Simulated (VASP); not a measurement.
Input of a VASP 6.6.1 run:

Contents of INCAR:

```
SYSTEM = AlCo
PREC = Accurate
ENCUT = 520
EDIFF = 1E-7
ISMEAR = 0
SIGMA = 0.15
LREAL = .False.
LASPH = .True.
NELM = 60
ALGO = Fast
ISIF = 2
LWAVE = .False.
LCHARG = .True.
GGA = PS
LELF = .True.
LVHAR = .True.
NBANDS = 27
```

File KPOINTS:

```
Automatic mesh
0
Gamma
  21 21 7
  0 0 0
```

POSCAR

```
AlCo
1.0
    0.0000000000     -2.8225855369      0.0000000000
    0.0000000000      0.0000000000     -2.8225855369
   14.4677566106      0.0000000000      0.0000000000
Al Co
3 3
Direct
    1.0000000000      1.0000000000      0.1463114207
    1.0000000000      1.0000000000      0.3414063212
    1.0000000000      1.0000000000      0.5365012217
    0.5000000000      0.5000000000      0.0487639704
    0.5000000000      0.5000000000      0.2438588709
    0.5000000000      0.5000000000      0.4389537715
```

Potentials or basis: VASP PAW PBE potentials, release 64 (Al, Co).

The run is started by

```sh
$ cat potpaw_PBE.64/Al/POTCAR potpaw_PBE.64/Co/POTCAR > POTCAR
$ mpirun -np 1 vasp_std > vasp.out
```

What does it give for the band gap on the k mesh?

Zero (bands 18 and 19 overlap by 0.76 eV).

Predict the largest force.

0.876 eV/Å.

What does it give for the pressure?

-3.3 GPa.

Stress tensor (GPa, compression positive):
```
-0.54  0.00  0.00
 0.00 -4.72  0.00
 0.00  0.00 -4.72
```

Caveat: the cell differs from its parent crystal (the distance across one plane changed); the cell stands under tension; the PAW data sets were made with another functional, which shifts forces and pressure a little; the run has no spin polarisation. Spin polarisation is off, so any magnetic state and its effect on volume and gap are missing.

Run time: the PBEsol single point behind this (6 atoms in its input) took 10 min on one MPI rank of Intel Xeon 6975P-C (Granite Rapids). The host was shared with other jobs, which can slow a run.
